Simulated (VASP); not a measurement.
# Zr (Pm-3m) in VASP: further runs

Runs on Zr. Level: PBE. Tasks: single point.

Everything below comes from runs of VASP 6.6.1. Logs are shortened: lines on timing, memory, paths and dates and some standing lists are left out, and cuts for length are marked.

**1. The cell of the first run**

The structure is cubic, space group Pm-3m (No. 221). The conventional cell has a = 2.871 Å, b = 2.871 Å, c = 2.871 Å, α = 90.00°, β = 90.00°, γ = 90.00°. Within 3.8 Å of Zr (site symmetry m-3m) lie 6 Zr at 2.87 Å.

**2. Single point, PBE (volume scaled by 0.95)**

Contents of INCAR:

```
PREC = Accurate
ENCUT = 520
EDIFF = 1E-7
ISMEAR = -1
SIGMA = 0.05
LREAL = False
LASPH = True
NELM = 100
ALGO = Normal
ISIF = 2
LWAVE = False
LCHARG = True
GGA = PE
LELF = True
LVHAR = True
NBANDS = 12
```

Contents of KPOINTS:

```
Automatic mesh
0
Gamma
  13 13 13
```

Contents of POSCAR:

```
Zr
1.0
    2.8710313215      0.0000000000      0.0000000000
    0.0000000000      2.8710313215      0.0000000000
    0.0000000000      0.0000000000      2.8710313215
Zr
1
Direct
    0.0000000000      0.0000000000      0.0000000000
```

Potentials or basis: VASP PAW PBE potentials, release 64 (Zr_sv).

The run is started by

```bash
cat potpaw_PBE.64/Zr_sv/POTCAR > POTCAR
mpirun -np 1 vasp_std > vasp.out
```

OUTCAR:

```text
PREC = Accurate
   ENCUT = 520
   EDIFF = 1E-7
   ISMEAR = -1
   LREAL = False
   LASPH = True
   NELM = 100
   ISIF = 2
   GGA = PE

 ion  position               nearest neighbor table
   1  0.000  0.000  0.000-

  LATTYP: Found a simple cubic cell.
 ALAT       =     2.8710313215

  Lattice vectors:

 A1 = (   2.8710313215,   0.0000000000,   0.0000000000)
 A2 = (   0.0000000000,   2.8710313215,   0.0000000000)
 A3 = (   0.0000000000,   0.0000000000,   2.8710313215)

Analysis of symmetry for initial positions (statically):
=====================================================================
 Subroutine PRICEL returns:
 Original cell was already a primitive cell.

 Routine SETGRP: Setting up the symmetry group for a
 simple cubic supercell.

 Subroutine GETGRP returns: Found 48 space group operations
 (whereof 48 operations were pure point group operations)
 out of a pool of 48 trial point group operations.

The static configuration has the point symmetry O_h .

Analysis of symmetry for dynamics (positions and initial velocities):
=====================================================================
 Subroutine PRICEL returns:
 Original cell was already a primitive cell.

 Routine SETGRP: Setting up the symmetry group for a
 simple cubic supercell.

 Subroutine GETGRP returns: Found 48 space group operations
 (whereof 48 operations were pure point group operations)
 out of a pool of 48 trial point group operations.

The dynamic configuration has the point symmetry O_h .

 Subroutine INISYM returns: Found 48 space group operations
 (whereof 48 operations are pure point group operations),
 and found     1 'primitive' translations

----------------------------------------------------------------------------------------

                                     Primitive cell

  volume of cell :      23.6654

  direct lattice vectors                    reciprocal lattice vectors
     2.871031321  0.000000000  0.000000000     0.348306893  0.000000000  0.000000000
     0.000000000  2.871031321  0.000000000     0.000000000  0.348306893  0.000000000
     0.000000000  0.000000000  2.871031321     0.000000000  0.000000000  0.348306893

  length of vectors
     2.871031321  2.871031321  2.871031321     0.348306893  0.348306893  0.348306893

  position of ions in fractional coordinates (direct lattice)
     0.000000000  0.000000000  0.000000000

  ion indices of the primitive-cell ions
   primitive index   ion index
                 1           1

----------------------------------------------------------------------------------------

 KPOINTS: Automatic mesh

Automatic generation of k-mesh.
 Grid dimensions read from file:
 generate k-points for:   13   13   13

 Generating k-lattice:

  Cartesian coordinates                     Fractional coordinates (reciprocal lattice)
     0.026792838  0.000000000  0.000000000     0.076923077  0.000000000  0.000000000
     0.000000000  0.026792838  0.000000000     0.000000000  0.076923077  0.000000000
     0.000000000  0.000000000  0.026792838     0.000000000  0.000000000  0.076923077

  Length of vectors
     0.026792838  0.026792838  0.026792838

  Shift w.r.t. Gamma in fractional coordinates (k-lattice)
     0.000000000  0.000000000  0.000000000

 Subroutine IBZKPT returns following result:
 ===========================================

 Found     84 irreducible k-points:

 Following reciprocal coordinates:
            Coordinates               Weight
  0.000000  0.000000  0.000000      1.000000
  0.076923  0.000000  0.000000      6.000000
  0.153846  0.000000  0.000000      6.000000
  0.230769  0.000000  0.000000      6.000000
  0.307692  0.000000  0.000000      6.000000
  0.384615  0.000000  0.000000      6.000000
[... 16 lines left out ...]
  0.307692  0.307692  0.000000     12.000000
  0.384615  0.307692  0.000000     24.000000
 [... further k-points ...]
   k-points           NKPTS =     84   k-points in BZ     NKDIM =     84   number of bands    NBANDS=     12
   number of dos      NEDOS =    301   number of ions     NIONS =      1
   total plane-waves  NPLWV =  13824
   dimension x,y,z NGX =    24 NGY =   24 NGZ =   24
   dimension x,y,z NGXF=    48 NGYF=   48 NGZF=   48
   ions per type =               1
   NGX,Y,Z   is equivalent  to a cutoff of  13.90, 13.90, 13.90 a.u.
   NGXF,Y,Z  is equivalent  to a cutoff of  27.79, 27.79, 27.79 a.u.
 SYSTEM =  unknown system
   PREC   = accura    normal or accurate (medium, high low for compatibility)
   ISTART =      0    job   : 0-new  1-cont  2-samecut
   ICHARG =      2    charge: 1-file 2-atom 10-const
   ISPIN  =      1    spin polarized calculation?
   LNONCOLLINEAR =      F non collinear calculations
   LSORBIT =      F    spin-orbit coupling
   LASPH  =      T    aspherical Exc in radial PAW
   ENCUT  =  520.0 eV  38.22 Ry    6.18 a.u.   5.34  5.34  5.34*2*pi/ulx,y,z
   NELM   =    100;   NELMIN=  2; NELMDL= -5     # of ELM steps
   EDIFF  = 0.1E-06   stopping-criterion for ELM
   LREAL  =      F    real-space projection
   EDIFFG = 0.1E-05   stopping-criterion for IOM
   NSW    =      0    number of steps for IOM
   IBRION =     -1    ionic relax: 0-MD 1-quasi-New 2-CG
   NFREE  =      0    steps in history (QN), initial steepest desc. (CG)
   ISIF   =      2    stress and relaxation
   ISYM   =      2    0-nonsym 1-usesym 2-fastsym
   POTIM  = 0.5000    time-step for ionic-motion
   TEBEG  =    0.0;   TEEND  =   0.0 temperature during run
   PSTRESS=    0.0 pullay stress
   NELECT =      12.0000    total number of electrons
   NUPDOWN=      -1.0000    fix difference up-down
   EMIN   =  10.00;   EMAX   =-10.00  energy-range for DOS
   EFERMI =   0.00;   METHOD = LEGACY
   ISMEAR =    -1;   SIGMA  =   0.05  broadening in eV -4-tet -1-fermi 0-gaus
   EFERMI_NEDOS =   21; number of points for ismear=-14 and -15
   IALGO  =     38    algorithm
   IMIX   =      4    mixing-type and parameters
     AMIX     =   0.40;   BMIX     =  1.00
     AMIX_MAG =   1.60;   BMIX_MAG =  1.00
  volume/ion in A,a.u.               =      23.67       159.70
  Fermi-wavevector in a.u.,A,eV,Ry     =   1.305461  2.466964 23.187444  1.704229
  Thomas-Fermi vector in A             =   2.436329
   LORBIT       =      0    0 simple, 1 ext, 2 COOP (PROOUT), +10 PAW based schemes
   GGA     = PE    functional components
[... 5 lines left out ...]
 non-spin polarized calculation
  energy-cutoff  :      520.00
  volume of cell :       23.67
 maximum number of plane-waves:       655
 NGX is ok and might be reduce to    24
   NGX = 11   NGY = 11   NGZ = 11

 number of electron      11.9999999 magnetization

 Free energy of the ion-electron system (eV)
  ---------------------------------------------------
  ext. energy  EPLUGINS =         0.00000000
  ---------------------------------------------------
  free energy    TOTEN  =        -7.62703021 eV

  energy without entropy =       -7.60792573  energy(sigma->0) =       -7.61747797

 E-fermi :   8.5018     XC(G=0): -10.9019

 val. band max:        8.4918392827   @ k =   0.3077   0.2308   0.1538
 cond. band min:       8.5225918160   @ k =   0.4615   0.3077   0.2308
 fundamental gap:      0.0307525334
 Fermi energy:         8.5018341272

 k-point     1 :       0.0000    0.0000    0.0000
  band No.  band energies     occupation
      1     -40.0937      2.00000
      2     -17.4452      2.00000
      3     -17.4452      2.00000
      4     -17.4452      2.00000
      5       3.3769      2.00000
      6       6.7096      2.00000
      7       6.7096      2.00000
      8      14.3256      0.00000
      9      14.3256      0.00000
     10      14.3256      0.00000
     11      21.6375      0.00000
     12      21.6375      0.00000

 k-point     2 :       0.0769    0.0000    0.0000
  band No.  band energies     occupation
      1     -40.0843      2.00000
      2     -17.5299      2.00000
      3     -17.4381      2.00000
      4     -17.4381      2.00000
      5       3.5326      2.00000
      6       6.7540      2.00000
      7       6.8776      2.00000
      8      14.0437      0.00000
      9      14.0437      0.00000
     10      14.3442      0.00000
     11      20.9115      0.00000
     12      21.9946      0.00000

 k-point     3 :       0.1538    0.0000    0.0000
  band No.  band energies     occupation
      1     -40.0582      2.00000
      2     -17.7592      2.00000
      3     -17.4183      2.00000
      4     -17.4183      2.00000
      5       3.9585      2.00000
      6       6.8805      2.00000
      7       7.3612      2.00000
      8      13.3708      0.00000
      9      13.3708      0.00000
     10      14.3963      0.00000
     11      19.5056      0.00000
     12      22.8764      0.00000

 k-point     4 :       0.2308    0.0000    0.0000
  band No.  band energies     occupation
      1     -40.0212      2.00000
      2     -18.0707      2.00000
      3     -17.3902      2.00000
      4     -17.3902      2.00000
      5       4.5615      2.00000
      6       7.0681      2.00000
      7       8.0596      1.99971
      8      12.5936      0.00000
      9      12.5936      0.00000
     10      14.4710      0.00000
     11      18.2205      0.00000
     12      23.3838      0.00000

 k-point     5 :       0.3077    0.0000    0.0000
  band No.  band energies     occupation
      1     -39.9814      2.00000
      2     -18.3878      2.00000
      3     -17.3601      2.00000
      4     -17.3601      2.00000
      5       5.2475      2.00000
      6       7.2807      2.00000
      7       8.7195      0.02542
      8      11.9025      0.00000
      9      11.9025      0.00000
     10      14.5521      0.00000
     11      17.4803      0.00000
     12      22.0431      0.00000

 k-point     6 :       0.3846    0.0000    0.0000
  band No.  band energies     occupation
      1     -39.9481      2.00000
      2     -18.6414      2.00000
      3     -17.3350      2.00000
      4     -17.3350      2.00000
      5       5.9205      2.00000
      6       7.4694      2.00000
      7       9.0219      0.00006
      8      11.3994      0.00000
      9      11.3994      0.00000
     10      14.6208      0.00000
     11      17.5292      0.00000
     12      21.0959      0.00000

 k-point     7 :       0.4615    0.0000    0.0000
  band No.  band energies     occupation
      1     -39.9292      2.00000
      2     -18.7811      2.00000
      3     -17.3208      2.00000
      4     -17.3208      2.00000
      5       6.4011      2.00000
      6       7.5816      2.00000
      7       8.9807      0.00014
      8      11.1366      0.00000
      9      11.1366      0.00000
     10      14.6601      0.00000
     11      18.0422      0.00000
     12      20.6026      0.00000

 k-point     8 :       0.0769    0.0769    0.0000
  band No.  band energies     occupation
      1     -40.0750      2.00000
      2     -17.5275      2.00000
      3     -17.5174      2.00000
      4     -17.4310      2.00000
      5       3.6878      2.00000
      6       6.8601      2.00000
      7       6.9833      2.00000
      8      13.7459      0.00000
      9      13.9931      0.00000
     10      14.1401      0.00000
     11      21.1797      0.00000
     12      21.3314      0.00000
[... 166 lines left out ...]
 k-point    20 :       0.3077    0.2308    0.0000
  band No.  band energies     occupation
      1     -39.9107      2.00000
      2     -18.3097      2.00000
      3     -17.9587      2.00000
      4     -17.3072      2.00000
      5       6.0811      2.00000
      6       7.7541      2.00000
      7       9.4786      0.00000
      8      11.0790      0.00000
      9      12.1382      0.00000
     10      13.0265      0.00000
     11      18.5441      0.00000
     12      21.0646      0.00000

 k-point    21 :       0.3846    0.2308    0.0000
  band No.  band energies     occupation
      1     -39.8779      2.00000
      2     -18.5567      2.00000
      3     -17.9267      2.00000
      4     -17.2828      2.00000
      5       6.5211      2.00000
      6       7.6234      2.00000
      7       9.4828      0.00000
      8      11.6722      0.00000
      9      11.8613      0.00000
     10      13.1161      0.00000
     11      17.9350      0.00000
     12      21.8761      0.00000

 k-point    22 :       0.4615    0.2308    0.0000
  band No.  band energies     occupation
      1     -39.8593      2.00000
      2     -18.6931      2.00000
      3     -17.9084      2.00000
      4     -17.2689      2.00000
      5       6.8250      2.00000
      6       7.4572      2.00000
      7       9.4490      0.00000
      8      11.4220      0.00000
      9      12.4155      0.00000
     10      13.1749      0.00000
     11      17.8075      0.00000
     12      22.5629      0.00000

 k-point    23 :       0.3077    0.3077    0.0000
  band No.  band energies     occupation
      1     -39.8719      2.00000
      2     -18.2833      2.00000
      3     -18.2471      2.00000
      4     -17.2784      2.00000
      5       6.2767      2.00000
      6       7.6245      2.00000
      7      10.5192      0.00000
      8      11.1597      0.00000
      9      12.1727      0.00000
     10      12.4877      0.00000
     11      18.3424      0.00000
     12      20.7318      0.00000

 k-point    24 :       0.3846    0.3077    0.0000
  band No.  band energies     occupation
      1     -39.8394      2.00000
      2     -18.5103      2.00000
      3     -18.2282      2.00000
      4     -17.2543      2.00000
      5       6.2423      2.00000
      6       7.6516      2.00000
      7      10.8414      0.00000
      8      11.8268      0.00000
      9      12.1092      0.00000
     10      12.4796      0.00000
     11      17.7848      0.00000
     12      21.2693      0.00000

 [... further k-points ...]

------------------------ aborting loop because EDIFF is reached ----------------------------------------

  FORCE on cell =-STRESS in cart. coord.  units (eV):
  Direction    XX          YY          ZZ          XY          YZ          ZX
  --------------------------------------------------------------------------------------
  -------------------------------------------------------------------------------------
  Total        0.5788610      0.5788610      0.5788610      0.0000000      0.0000000     -0.0000000
  in kB       39.1896258     39.1896258     39.1896258      0.0000000      0.0000000     -0.0000000
  external PRESSURE =      39.1896258 kB  Pullay stress =       0.0000000 kB

 VOLUME and BASIS-vectors are now :
 -----------------------------------------------------------------------------
  energy-cutoff  :      520.00
  volume of cell :       23.67
      direct lattice vectors                 reciprocal lattice vectors
     2.871031321  0.000000000  0.000000000     0.348306893  0.000000000  0.000000000
     0.000000000  2.871031321  0.000000000     0.000000000  0.348306893  0.000000000
     0.000000000  0.000000000  2.871031321     0.000000000  0.000000000  0.348306893

 POSITION                                       TOTAL-FORCE (eV/Angst)
 -----------------------------------------------------------------------------------
      0.00000      0.00000      0.00000         0.000000      0.000000      0.000000
 -----------------------------------------------------------------------------------
    total drift:                               -0.000000     -0.000000     -0.000000

  FREE ENERGIE OF THE ION-ELECTRON SYSTEM (eV)
  ---------------------------------------------------
  free  energy   TOTEN  =        -7.6270302050 eV

  energy  without entropy=       -7.6079257272  energy(sigma->0) =       -7.61747797
```

It took 16 s on 1 thread of AMD EPYC 7R13 (Zen 3), shared host; peak memory 0.12 GiB.

What came out:

| Item | Value |
| --- | --- |
| Free energy | -7.6270 eV |
| Pressure | 3.9 GPa |
| Band gap on the k mesh | zero (band 6 reaches 9.27 eV, above the bottom of band 7 at 6.71 eV) |

Levels at points of the mesh, in eV from the Fermi level:
| k point | band 3 | band 4 | band 5 | band 6 | band 7 | band 8 | band 9 | band 10 |
| --- | --- | --- | --- | --- | --- | --- | --- | --- |
| (0.00, 0.00, 0.00) | -25.95 | -25.95 | -5.12 | -1.79 | -1.79 | 5.82 | 5.82 | 5.82 |

(Part 1 of 2 ends here.)
